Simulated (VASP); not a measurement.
Runs of VASP 6.6.1 on Si. The structure is that of space group Ibca (No. 73), or close to it. The cells are those of the table. 

```csv
cell,gap on the mesh (eV),pressure (GPa),largest force (eV/Å)
"a = 5.634 Å, angles 107.0, 107.0, 114.6°, 8 atoms",none,6.0,0.88
"a = 5.696 Å, angles 107.0, 107.0, 114.6°, 8 atoms",none,(c),0.73
"a = 5.571 Å, angles 112.2, 112.2, 104.2°, 8 atoms",none,10.7,1.03
"a = 5.749 Å, angles 110.8, 110.8, 106.8°, 8 atoms",none,(b),0.30
"a = 5.688 Å, angles 110.8, 110.8, 106.8°, 8 atoms",none,(a),0.36
"a = 5.565 Å, angles 111.5, 111.5, 105.5°, 8 atoms",none,10.6,0.82
"a = 5.876 Å, angles 107.0, 107.0, 114.6°, 8 atoms",none,-6.2,0.52
"a = 5.634 Å, angles 112.2, 112.2, 104.2°, 8 atoms",none,6.1,0.85
```

Alike in all rows: task single point; level PBEsol; potentials or basis VASP PAW PBE potentials, release 64 (Si); no spin polarisation; k mesh 10 × 10 × 10; cutoff (eV) 520; smearing gaussian 0.15 eV.

Task: Estimate the missing entries.

Result: (a) 2.0; (b) -1.3; (c) 2.1.

Caveats: semilocal functionals underestimate gaps, and a narrow one can read as zero; the PAW data sets were made with another functional, which shifts forces and pressure a little; the stress differs along the axes, from 1 to 15 GPa (at least some runs); the stress differs along the axes, from -3 to 11 GPa (at least some runs); the stress differs along the axes, from -0 to 17 GPa (at least some runs); the stress differs along the axes, from -6 to 1 GPa (at least some runs); the stress differs along the axes, from -3 to 5 GPa (at least some runs).

A gap of «none» marks levels without a gap at the run's occupations.

Cost: 8 timed runs behind this (PBEsol single point; inputs of 8 atoms) took 6.7 to 14 min of wall time each (median 8.9 min), on one MPI rank of various AMD EPYC and Intel Xeon processors. Launch command: `mpirun -np 1 vasp_std > vasp.out`. The hosts were shared, so the times are rough.
